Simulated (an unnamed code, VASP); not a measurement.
## Two plane-wave programs on HfSi

```
Hf Si
1.0
     6.86590    0.00000    0.00000
     0.00000    3.77181    0.00000
     0.00000    0.00000    5.22829
Hf Si
4 4
Cartesian
  1.2042 0.9430 0.6574
  2.2287 2.8289 3.2716
  4.6372 0.9430 1.9567
  5.6617 2.8289 4.5709
  0.2948 0.9430 3.3400
  3.1382 2.8289 0.7258
  3.7277 0.9430 4.5024
  6.5711 2.8289 1.8883
```

Alike in both runs: functional r2SCAN; k mesh 5 × 9 × 7; occupations fermi-dirac, width 0.1 eV; no spin polarisation.

The unnamed code relaxed the structure, and its values are those at the end. VASP's run is a single point on that final structure, the one shown.

```csv
,VASP,unnamed code
version,VASP 6.6.1,unnamed code
potentials or method,"VASP PAW PBE potentials, release 64 (Hf_pv, Si), cutoff 520 eV",PAW plane waves
valence electrons in the cell,56,120
```

```tsv
	VASP	unnamed code	unnamed code less VASP
pressure (GPa)	-0.4	0.0	+0.37
```

VASP's potentials were made for PBE, not for r2SCAN. VASP's potentials hold 56 valence electrons a cell and the unnamed code's 120, so a difference there can come from the potentials and not from the codes. The unnamed code's warnings: stress scf threshold loose.

Neither program's run includes spin-orbit coupling.

Run times:

|  | unnamed code | VASP |
| --- | --- | --- |
| wall time | 166 s | not given |
| run on | 2 threads | 1 core |
| processor | Intel Xeon Platinum 8488C (Sapphire Rapids) | Intel Xeon 6975P-C |
| launch command | `dft run input.yaml --threads 2 --pin off --max-ram 5632MiB --backend cpu --events-out ev --progress --plain --runs-dir out` | `mpirun -np 1 vasp_std > vasp.out` |

Each time is that of a single run on a shared host, so it is rough. The unnamed code's time covers its whole relaxation, of 5 steps. The unnamed code was a development build. These times show the scale of the cost.
